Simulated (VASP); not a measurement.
Here is a VASP 6.6.1 calculation.

The input INCAR:

```
PREC     = Accurate       # precision mode
ENCUT    = 520            # plane-wave cutoff, eV
EDIFF    = 1E-7           # SCF threshold, eV
ISMEAR   = 0              # smearing method
SIGMA    = 0.01           # smearing width, eV
LREAL    = Auto         
LASPH    = T              # aspherical terms in the spheres
NELM     = 60             # most SCF steps
ALGO     = Normal         # electronic algorithm
ISIF     = 2              # what is computed and relaxed
LWAVE    = F              # write WAVECAR
LCHARG   = F              # write CHGCAR
GGA      = PE             # functional
IBRION   = 2              # ionic algorithm
NSW      = 100            # ionic steps
EDIFFG   = -0.03          # ionic threshold
NELECT   = 288.0        
LUSENCCL = F
```

The input KPOINTS:

```
Automatic mesh
0
Gamma
  1 1 1
  0.25 0.25 0.25
```

POSCAR

```
MgAl35N36
1.0
    9.3892708700      0.0000000900      0.0000000000
   -4.6946355100      8.1313470500      0.0000000000
    0.0000000000      0.0000000000     10.0348065900
Al N Mg
35 36 1
Direct
    0.2222222200      0.1111111100      0.2496176900
    0.1111111100      0.2222222200      0.4996176900
    0.2222222200      0.1111111100      0.7496176900
    0.1111111100      0.2222222200      0.9996176900
    0.2222222200      0.4444444400      0.2496176900
    0.1111111100      0.5555555600      0.4996176900
    0.2222222200      0.4444444400      0.7496176900
    0.1111111100      0.5555555600      0.9996176900
    0.2222222200      0.7777777800      0.2496176900
    0.1111111100      0.8888888900      0.4996176900
    0.2222222200      0.7777777800      0.7496176900
    0.1111111100      0.8888888900      0.9996176900
    0.5555555600      0.1111111100      0.2496176900
    0.4444444400      0.2222222200      0.4996176900
    0.5555555600      0.1111111100      0.7496176900
    0.4444444400      0.2222222200      0.9996176900
    0.5555555600      0.4444444400      0.2496176900
    0.5555555600      0.4444444400      0.7496176900
    0.4444444400      0.5555555600      0.9996176900
    0.5555555600      0.7777777800      0.2496176900
    0.4444444400      0.8888888900      0.4996176900
    0.5555555600      0.7777777800      0.7496176900
    0.4444444400      0.8888888900      0.9996176900
    0.8888888900      0.1111111100      0.2496176900
    0.7777777800      0.2222222200      0.4996176900
    0.8888888900      0.1111111100      0.7496176900
    0.7777777800      0.2222222200      0.9996176900
    0.8888888900      0.4444444400      0.2496176900
    0.7777777800      0.5555555600      0.4996176900
    0.8888888900      0.4444444400      0.7496176900
    0.7777777800      0.5555555600      0.9996176900
    0.8888888900      0.7777777800      0.2496176900
    0.7777777800      0.8888888900      0.4996176900
    0.8888888900      0.7777777800      0.7496176900
    0.7777777800      0.8888888900      0.9996176900
    0.2222222200      0.1111111100      0.4403823100
    0.1111111100      0.2222222200      0.1903823100
    0.2222222200      0.1111111100      0.9403823100
    0.1111111100      0.2222222200      0.6903823100
    0.2222222200      0.4444444400      0.4403823100
    0.1111111100      0.5555555600      0.1903823100
    0.2222222200      0.4444444400      0.9403823100
    0.1111111100      0.5555555600      0.6903823100
    0.2222222200      0.7777777800      0.4403823100
    0.1111111100      0.8888888900      0.1903823100
    0.2222222200      0.7777777800      0.9403823100
    0.1111111100      0.8888888900      0.6903823100
    0.5555555600      0.1111111100      0.4403823100
    0.4444444400      0.2222222200      0.1903823100
    0.5555555600      0.1111111100      0.9403823100
    0.4444444400      0.2222222200      0.6903823100
    0.5555555600      0.4444444400      0.4403823100
    0.4444444400      0.5555555600      0.1903823100
    0.5555555600      0.4444444400      0.9403823100
    0.4444444400      0.5555555600      0.6903823100
    0.5555555600      0.7777777800      0.4403823100
    0.4444444400      0.8888888900      0.1903823100
    0.5555555600      0.7777777800      0.9403823100
    0.4444444400      0.8888888900      0.6903823100
    0.8888888900      0.1111111100      0.4403823100
    0.7777777800      0.2222222200      0.1903823100
    0.8888888900      0.1111111100      0.9403823100
    0.7777777800      0.2222222200      0.6903823100
    0.8888888900      0.4444444400      0.4403823100
    0.7777777800      0.5555555600      0.1903823100
    0.8888888900      0.4444444400      0.9403823100
    0.7777777800      0.5555555600      0.6903823100
    0.8888888900      0.7777777800      0.4403823100
    0.7777777800      0.8888888900      0.1903823100
    0.8888888900      0.7777777800      0.9403823100
    0.7777777800      0.8888888900      0.6903823100
    0.4444444400      0.5555555600      0.4996176900
```

Potentials or basis: VASP PAW PBE potentials, release 64 (Al, N, Mg).

Launch:

```sh
$ cat potpaw_PBE.64/Al/POTCAR potpaw_PBE.64/N/POTCAR potpaw_PBE.64/Mg/POTCAR > POTCAR
$ mpirun -np 1 vasp_std > vasp.out
```

Question: Predict the energy gained by relaxing.

Answer: 10.6 meV/atom.

Final structure:
```
Al N Mg
1.0
     9.38927    0.00000    0.00000
    -4.69464    8.13135    0.00000
     0.00000    0.00000   10.03481
Al N Mg
35 36 1
Direct
  0.22235 0.11136 0.25004
  0.11042 0.22315 0.49900
  0.22241 0.11149 0.74915
  0.11073 0.22187 0.99983
  0.22075 0.44371 0.25050
  0.11042 0.55394 0.49900
  0.22326 0.44496 0.75071
  0.11073 0.55552 0.99983
  0.22235 0.77765 0.25004
  0.11111 0.88889 0.49949
  0.22241 0.77759 0.74915
  0.11111 0.88889 0.99976
  0.55510 0.11088 0.25069
  0.44606 0.22315 0.49900
  0.55546 0.11106 0.74922
  0.44448 0.22187 0.99983
  0.55629 0.44371 0.25050
  0.55504 0.44496 0.75071
  0.44444 0.55556 0.99842
  0.55629 0.77925 0.25050
  0.44606 0.88958 0.49900
  0.55504 0.77674 0.75071
  0.44448 0.88927 0.99983
  0.88912 0.11088 0.25069
  0.77778 0.22222 0.49880
  0.88894 0.11106 0.74922
  0.77778 0.22222 0.99989
  0.88912 0.44490 0.25069
  0.77685 0.55394 0.49900
  0.88894 0.44454 0.74922
  0.77813 0.55552 0.99983
  0.88864 0.77765 0.25004
  0.77685 0.88958 0.49900
  0.88851 0.77759 0.74915
  0.77813 0.88927 0.99983
  0.22211 0.11088 0.44052
  0.11054 0.22090 0.18922
  0.22215 0.11096 0.93985
  0.11091 0.22202 0.69065
  0.20755 0.43711 0.43623
  0.11054 0.55631 0.18922
  0.22024 0.44346 0.94201
  0.11091 0.55555 0.69065
  0.22211 0.77789 0.44052
  0.11111 0.88889 0.19027
  0.22215 0.77785 0.93985
  0.11111 0.88889 0.69035
  0.55524 0.11095 0.44057
  0.44369 0.22090 0.18922
  0.55580 0.11124 0.93985
  0.44445 0.22202 0.69065
  0.56289 0.43711 0.43623
  0.44444 0.55556 0.19029
  0.55654 0.44346 0.94201
  0.44444 0.55556 0.70334
  0.56289 0.79245 0.43623
  0.44369 0.88946 0.18922
  0.55654 0.77976 0.94201
  0.44445 0.88909 0.69065
  0.88905 0.11095 0.44057
  0.77778 0.22222 0.19051
  0.88876 0.11124 0.93985
  0.77778 0.22222 0.69008
  0.88905 0.44476 0.44057
  0.77910 0.55631 0.18922
  0.88876 0.44420 0.93985
  0.77798 0.55555 0.69065
  0.88912 0.77789 0.44052
  0.77910 0.88946 0.18922
  0.88904 0.77785 0.93985
  0.77798 0.88909 0.69065
  0.44444 0.55556 0.49848
```

Caveat: the k points lie up to 0.77 Å⁻¹ apart; the cell carries a net charge on a neutralising background, which shifts energy and pressure.

Cost: the PBE relaxation behind this (72 atoms in its input) took 8.6 min of wall time on one NVIDIA H100 GPU, with one MPI rank of AMD EPYC 7R13 (Zen 3). The host and GPU were shared with other jobs, which can slow a run.
